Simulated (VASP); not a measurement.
A run of VASP 6.6.1:

The input INCAR:

```
ALGO     = Normal         # electronic algorithm
EDIFF    = 1E-6           # SCF threshold, eV
ENCUT    = 600            # plane-wave cutoff, eV
GGA      = PE             # functional
GGA_COMPAT= False        
ISIF     = 2              # what is computed and relaxed
ISMEAR   = 0              # smearing method
LASPH    = True           # aspherical terms in the spheres
LCHARG   = False          # write CHGCAR
LREAL    = False          # projectors in reciprocal space
LWAVE    = False          # write WAVECAR
NBANDS   = 21             # bands
NELM     = 120            # most SCF steps
PREC     = Accurate       # precision mode
SIGMA    = 0.01           # smearing width, eV
```

The input KPOINTS:

```
k-points
0
Gamma
  4 4 4
```

The input POSCAR:

```
MgCdSe2
1.0
    2.1376581536      1.2341775104      6.9627500308
   -2.1376581536      1.2341775104      6.9627500308
    0.0000000000     -2.4683550208      6.9627500308
Mg Cd Se
1 1 2
Direct
    1.0010661849      0.0010661849      0.0010661849
    0.4990980088      0.4990980088      0.4990980088
    0.3720301140      0.3720301140      0.3720301140
    0.8778056923      0.8778056923      0.8778056923
```

Potentials or basis: VASP PAW PBE potentials, release 64 (Mg, Cd, Se).

Launch:

```bash
$ cat potpaw_PBE.64/Mg/POTCAR potpaw_PBE.64/Cd/POTCAR potpaw_PBE.64/Se/POTCAR > POTCAR
$ mpirun -np 1 vasp_std > vasp.out
```

Hardware: 1 thread of Intel Xeon 6975P-C, with other jobs on the host.

**Question.** Estimate the wall time of this run.

**Answer.** It took 110 s on 1 thread of Intel Xeon 6975P-C (shared host), peak memory 0.48 GiB. Counts: scf iterations 14, k points 13.
